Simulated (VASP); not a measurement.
# Ta2NbN3 (Immm) in VASP: single point with PBE

Aim: the single point of Ta2NbN3 with PBE.

All numbers are computed with VASP 6.6.1; they aren't measurements. Logs are shortened: lines on timing, memory, paths and dates and some standing lists are left out, and cuts for length are marked.

## Step 1: The cell of the first run

The structure is orthorhombic, space group Immm (No. 71). The conventional cell has a = 3.086 Å, b = 4.420 Å, c = 9.509 Å, α = 90.00°, β = 90.00°, γ = 90.00°. Ta (site symmetry mm2) has 6 N at 2.16 to 2.21 Å within 2.9 Å. Within 2.9 Å of Nb (site symmetry mmm) lie 6 N at 2.21 to 2.27 Å. Within 2.9 Å of N (site symmetry mm2) lie 4 Ta at 2.21 Å and 2 Nb at 2.27 Å. Within 2.9 Å of N (site symmetry mmm) lie 4 Ta at 2.16 Å and 2 Nb at 2.21 Å.

## Step 2: Single point, PBE

INCAR reads:

```
ALGO     = Normal         # electronic algorithm
EDIFF    = 1E-6           # SCF threshold, eV
ENCUT    = 600            # plane-wave cutoff, eV
GGA      = PE             # functional
GGA_COMPAT= False        
ISIF     = 2              # what is computed and relaxed
ISMEAR   = 0              # smearing method
LASPH    = True           # aspherical terms in the spheres
LCHARG   = False          # write CHGCAR
LREAL    = False          # projectors in reciprocal space
LWAVE    = False          # write WAVECAR
NBANDS   = 34             # bands
NELM     = 120            # most SCF steps
PREC     = Accurate       # precision mode
SIGMA    = 0.15           # smearing width, eV
```

KPOINTS reads:

```
k-points
0
Gamma
  5 5 5
```

POSCAR reads:

```
Ta2NbN3
1.0
   -1.5428581401      2.2101388344      4.7543996156
    1.5428581401     -2.2101388344      4.7543996156
    1.5428581401      2.2101388344     -4.7543996156
Ta Nb N
2 1 3
Direct
    0.6594200491      0.6594200491      0.0000000000
    0.3405799509      0.3405799509      0.0000000000
    0.0000000000      0.0000000000      0.0000000000
    0.1745103451      0.6745103451      0.5000000000
    0.8254896549      0.3254896549      0.5000000000
    0.5000000000      0.0000000000      0.5000000000
```

Potentials or basis: VASP PAW PBE potentials, release 64 (Ta_pv, Nb_sv, N).

Command:

```
cat potpaw_PBE.64/Ta_pv/POTCAR potpaw_PBE.64/Nb_sv/POTCAR potpaw_PBE.64/N/POTCAR > POTCAR
mpirun -np 1 vasp_std > vasp.out
```

OUTCAR:

```text
EDIFF = 1E-6
   ENCUT = 600
   GGA = PE
   ISIF = 2
   ISMEAR = 0
   LASPH = True
   LREAL = False
   NELM = 120
   PREC = Accurate

 ion  position               nearest neighbor table
   1  0.659  0.659  0.000-   6 2.16   6 2.16   5 2.21   5 2.21   4 2.21   4 2.21   2 3.03   3 3.09
                             3 3.09   3 3.09   3 3.09   2 3.20   2 3.20   2 3.20   2 3.20   3 3.24
   2  0.341  0.341  0.000-   6 2.16   6 2.16   4 2.21   4 2.21   5 2.21   5 2.21   1 3.03   3 3.09
                             3 3.09   3 3.09   3 3.09   1 3.20   1 3.20   1 3.20   1 3.20   3 3.24
   3  0.000  0.000  0.000-   6 2.21   6 2.21   4 2.27   4 2.27   5 2.27   5 2.27   1 3.09   2 3.09
                             1 3.09   2 3.09   1 3.09   2 3.09   1 3.09   2 3.09   2 3.24   1 3.24
   4  0.175  0.675  0.500-   2 2.21   2 2.21   1 2.21   1 2.21   3 2.27   3 2.27
   5  0.825  0.325  0.500-   1 2.21   1 2.21   2 2.21   2 2.21   3 2.27   3 2.27
   6  0.500  0.000  0.500-   2 2.16   1 2.16   1 2.16   2 2.16   3 2.21   3 2.21

  LATTYP: Found a body centered orthorhombic cell.
 ALAT       =     3.0857162802
 B/A-ratio  =     1.4324964668
 C/A-ratio  =     3.0815533146

  Lattice vectors:

 A1 = (  -1.5428581401,   2.2101388344,   4.7543996156)
 A2 = (   1.5428581401,  -2.2101388344,   4.7543996156)
 A3 = (   1.5428581401,   2.2101388344,  -4.7543996156)

Analysis of symmetry for initial positions (statically):
=====================================================================
 Subroutine PRICEL returns:
 Original cell was already a primitive cell.

 Routine SETGRP: Setting up the symmetry group for a
 body centered orthorhombic supercell.

 Subroutine GETGRP returns: Found  8 space group operations
 (whereof  8 operations were pure point group operations)
 out of a pool of  8 trial point group operations.

The static configuration has the point symmetry D_2h.

Analysis of symmetry for dynamics (positions and initial velocities):
=====================================================================
 Subroutine PRICEL returns:
 Original cell was already a primitive cell.

 Routine SETGRP: Setting up the symmetry group for a
 body centered orthorhombic supercell.

 Subroutine GETGRP returns: Found  8 space group operations
 (whereof  8 operations were pure point group operations)
 out of a pool of  8 trial point group operations.

The dynamic configuration has the point symmetry D_2h.

 Subroutine INISYM returns: Found  8 space group operations
 (whereof  8 operations are pure point group operations),
 and found     1 'primitive' translations

----------------------------------------------------------------------------------------

                                     Primitive cell

  volume of cell :      64.8487

  direct lattice vectors                    reciprocal lattice vectors
    -1.542858140  2.210138834  4.754399616     0.000000000  0.226230132  0.105165750
     1.542858140 -2.210138834  4.754399616     0.324073865  0.000000000  0.105165750
     1.542858140  2.210138834 -4.754399616     0.324073865  0.226230132  0.000000000

  length of vectors
     5.465294193  5.465294193  5.465294193     0.249479273  0.340710588  0.395226444

  position of ions in fractional coordinates (direct lattice)
     0.659420049  0.659420049  0.000000000
     0.340579951  0.340579951  0.000000000
     0.000000000  0.000000000  0.000000000
     0.174510345  0.674510345  0.500000000
     0.825489655  0.325489655  0.500000000
     0.500000000  0.000000000  0.500000000

  ion indices of the primitive-cell ions
   primitive index   ion index
                 1           1
                 2           2
                 3           3
                 4           4
                 5           5
                 6           6

----------------------------------------------------------------------------------------

 KPOINTS: k-points

Automatic generation of k-mesh.
 Grid dimensions read from file:
 generate k-points for:    5    5    5

 Generating k-lattice:

  Cartesian coordinates                     Fractional coordinates (reciprocal lattice)
     0.000000000  0.045246026  0.021033150     0.200000000  0.000000000 -0.000000000
     0.064814773  0.000000000  0.021033150     0.000000000  0.200000000  0.000000000
     0.064814773  0.045246026  0.000000000    -0.000000000  0.000000000  0.200000000

  Length of vectors
     0.049895855  0.068142118  0.079045289

  Shift w.r.t. Gamma in fractional coordinates (k-lattice)
     0.000000000  0.000000000  0.000000000

 Subroutine IBZKPT returns following result:
 ===========================================

 Found     27 irreducible k-points:

 Following reciprocal coordinates:
            Coordinates               Weight
  0.000000  0.000000  0.000000      1.000000
  0.200000  0.000000  0.000000      4.000000
  0.400000  0.000000  0.000000      4.000000
  0.000000  0.200000 -0.000000      4.000000
  0.200000  0.200000  0.000000      8.000000
  0.400000  0.200000  0.000000      8.000000
[... 16 lines left out ...]
 -0.400000 -0.200000  0.200000      4.000000
 -0.200000 -0.200000  0.200000      2.000000
 [... further k-points ...]
   k-points           NKPTS =     27   k-points in BZ     NKDIM =     27   number of bands    NBANDS=     34
   number of dos      NEDOS =    301   number of ions     NIONS =      6
   total plane-waves  NPLWV = 110592
   dimension x,y,z NGX =    48 NGY =   48 NGZ =   48
   dimension x,y,z NGXF=    96 NGYF=   96 NGZF=   96
   ions per type =               2   1   3
   NGX,Y,Z   is equivalent  to a cutoff of  14.60, 14.60, 14.60 a.u.
   NGXF,Y,Z  is equivalent  to a cutoff of  29.20, 29.20, 29.20 a.u.
 SYSTEM =  unknown system
   PREC   = accura    normal or accurate (medium, high low for compatibility)
   ISTART =      0    job   : 0-new  1-cont  2-samecut
   ICHARG =      2    charge: 1-file 2-atom 10-const
   ISPIN  =      1    spin polarized calculation?
   LNONCOLLINEAR =      F non collinear calculations
   LSORBIT =      F    spin-orbit coupling
   LASPH  =      T    aspherical Exc in radial PAW
   ENCUT  =  600.0 eV  44.10 Ry    6.64 a.u.  10.92 10.92 10.92*2*pi/ulx,y,z
   NELM   =    120;   NELMIN=  2; NELMDL= -5     # of ELM steps
   EDIFF  = 0.1E-05   stopping-criterion for ELM
   LREAL  =      F    real-space projection
   EDIFFG = 0.1E-04   stopping-criterion for IOM
   NSW    =      0    number of steps for IOM
   IBRION =     -1    ionic relax: 0-MD 1-quasi-New 2-CG
   NFREE  =      0    steps in history (QN), initial steepest desc. (CG)
   ISIF   =      2    stress and relaxation
   ISYM   =      2    0-nonsym 1-usesym 2-fastsym
   POTIM  = 0.5000    time-step for ionic-motion
   TEBEG  =    0.0;   TEEND  =   0.0 temperature during run
   PSTRESS=    0.0 pullay stress
   NELECT =      50.0000    total number of electrons
   NUPDOWN=      -1.0000    fix difference up-down
   EMIN   =  10.00;   EMAX   =-10.00  energy-range for DOS
   EFERMI =   0.00;   METHOD = LEGACY
   ISMEAR =     0;   SIGMA  =   0.15  broadening in eV -4-tet -1-fermi 0-gaus
   EFERMI_NEDOS =   21; number of points for ismear=-14 and -15
   IALGO  =     38    algorithm
   IMIX   =      4    mixing-type and parameters
     AMIX     =   0.40;   BMIX     =  1.00
     AMIX_MAG =   1.60;   BMIX_MAG =  1.00
  volume/ion in A,a.u.               =      10.81        72.94
  Fermi-wavevector in a.u.,A,eV,Ry     =   1.501174  2.836808 30.661055  2.253524
  Thomas-Fermi vector in A             =   2.612579
   LORBIT       =      0    0 simple, 1 ext, 2 COOP (PROOUT), +10 PAW based schemes
   GGA     = PE    functional components
   LHFCALC =     F    Hartree Fock is set to
   AEXX    =    0.0000 exact exchange contribution
   IVDW    =     0    specifies the selected vdW correction
   LEPSILON=     F    determine dielectric tensor
   LRPA    =     F    only Hartree local field effects (RPA)
 non-spin polarized calculation
 Gauss-broadening in eV      SIGMA  =   0.15
  energy-cutoff  :      600.00
  volume of cell :       64.85
 maximum number of plane-waves:      2175
 NGX is ok and might be reduce to    48

 number of electron      50.0000000 magnetization

 Free energy of the ion-electron system (eV)
  ---------------------------------------------------
  ext. energy  EPLUGINS =         0.00000000
  ---------------------------------------------------
  free energy    TOTEN  =       -64.35820628 eV

  energy without entropy =      -64.33403666  energy(sigma->0) =      -64.34612147

 E-fermi :  10.7631     XC(G=0): -13.3177

 val. band max:       10.7619870045   @ k =   0.4000   0.2000   0.0000
 cond. band min:      10.7925968061   @ k =  -0.2000   0.2000   0.2000
 fundamental gap:      0.0306098016
 Fermi energy:        10.7631029249

 k-point     1 :       0.0000    0.0000    0.0000
  band No.  band energies     occupation
      1     -45.4303      2.00000
      2     -25.6136      2.00000
      3     -25.4796      2.00000
      4     -25.2647      2.00000
      5     -25.1956      2.00000
      6     -25.1453      2.00000
[... 26 lines left out ...]
     33      12.7358      0.00000
     34      13.0425      0.00000

 k-point     2 :       0.2000    0.0000    0.0000
  band No.  band energies     occupation
      1     -45.4302      2.00000
      2     -25.6251      2.00000
      3     -25.4985      2.00000
      4     -25.2613      2.00000
      5     -25.1822      2.00000
      6     -25.1424      2.00000
[... 26 lines left out ...]
     33      13.2180      0.00000
     34      14.0600      0.00000

 k-point     3 :       0.4000    0.0000    0.0000
  band No.  band energies     occupation
      1     -45.4301      2.00000
      2     -25.6449      2.00000
      3     -25.4955      2.00000
      4     -25.2893      2.00000
      5     -25.1629      2.00000
      6     -25.1358      2.00000
[... 26 lines left out ...]
     33      13.8682      0.00000
     34      14.2980      0.00000
[... 704 lines left out ...]
 k-point    23 :      -0.4000   -0.2000    0.2000
  band No.  band energies     occupation
      1     -45.4303      2.00000
      2     -25.5879      2.00000
      3     -25.4902      2.00000
      4     -25.2901      2.00000
      5     -25.1979      2.00000
      6     -25.1660      2.00000
[... 26 lines left out ...]
     33      13.7173      0.00000
     34      13.9648      0.00000

 k-point    24 :      -0.2000   -0.2000    0.2000
  band No.  band energies     occupation
      1     -45.4304      2.00000
      2     -25.5807      2.00000
      3     -25.4974      2.00000
      4     -25.2465      2.00000
      5     -25.2261      2.00000
      6     -25.1638      2.00000
[... 26 lines left out ...]
     33      13.4494      0.00000
     34      13.5349      0.00000

 [... further k-points ...]

------------------------ aborting loop because EDIFF is reached ----------------------------------------

  FORCE on cell =-STRESS in cart. coord.  units (eV):
  Direction    XX          YY          ZZ          XY          YZ          ZX
  --------------------------------------------------------------------------------------
  -------------------------------------------------------------------------------------
  Total       -0.1985238      0.0168649      0.2001832      0.0000000      0.0000000      0.0000000
  in kB       -4.9048061      0.4166704      4.9458040      0.0000000      0.0000000      0.0000000
  external PRESSURE =       0.1525561 kB  Pullay stress =       0.0000000 kB

 VOLUME and BASIS-vectors are now :
 -----------------------------------------------------------------------------
  energy-cutoff  :      600.00
  volume of cell :       64.85
      direct lattice vectors                 reciprocal lattice vectors
    -1.542858140  2.210138834  4.754399616     0.000000000  0.226230132  0.105165750
     1.542858140 -2.210138834  4.754399616     0.324073865  0.000000000  0.105165750
     1.542858140  2.210138834 -4.754399616     0.324073865  0.226230132  0.000000000

 POSITION                                       TOTAL-FORCE (eV/Angst)
 -----------------------------------------------------------------------------------
      0.00000      0.00000      6.27029        -0.000000     -0.000000     -0.057209
      0.00000      0.00000      3.23851         0.000000      0.000000      0.057209
      0.00000      0.00000      0.00000        -0.000000      0.000000      0.000000
      1.54286      0.00000      1.65938        -0.000000      0.000000     -0.018444
      0.00000      2.21014      3.09502         0.000000     -0.000000      0.018444
      0.00000      2.21014      0.00000        -0.000000      0.000000      0.000000
 -----------------------------------------------------------------------------------
    total drift:                                0.000000     -0.000000      0.000000

  FREE ENERGIE OF THE ION-ELECTRON SYSTEM (eV)
  ---------------------------------------------------
  free  energy   TOTEN  =       -64.3582062827 eV

  energy  without entropy=      -64.3340366589  energy(sigma->0) =      -64.34612147
```

Wall time 3.2 min (1 thread of Intel Xeon 8481C, shared host); peak memory 0.35 GiB.

Results:

- Free energy: -64.3582 eV
- Pressure: 0.0 GPa
- Largest force: 0.057 eV/Å
- Band gap on the k mesh: zero (bands 25 and 26 overlap by 2.34 eV)

Forces on the atoms (eV/Å):
```
Ta   0.000  0.000 -0.057
Ta   0.000  0.000  0.057
Nb   0.000  0.000  0.000
N    0.000  0.000 -0.018
N    0.000  0.000  0.018
N    0.000  0.000  0.000
```

Caveat: the k points lie up to 0.43 Å⁻¹ apart, too coarse for converged energies and pressures of a metal; spin-orbit coupling is left out, which moves the levels of the heavy elements.

The gap in the log of VASP goes by the Fermi energy; the results here count the filled bands.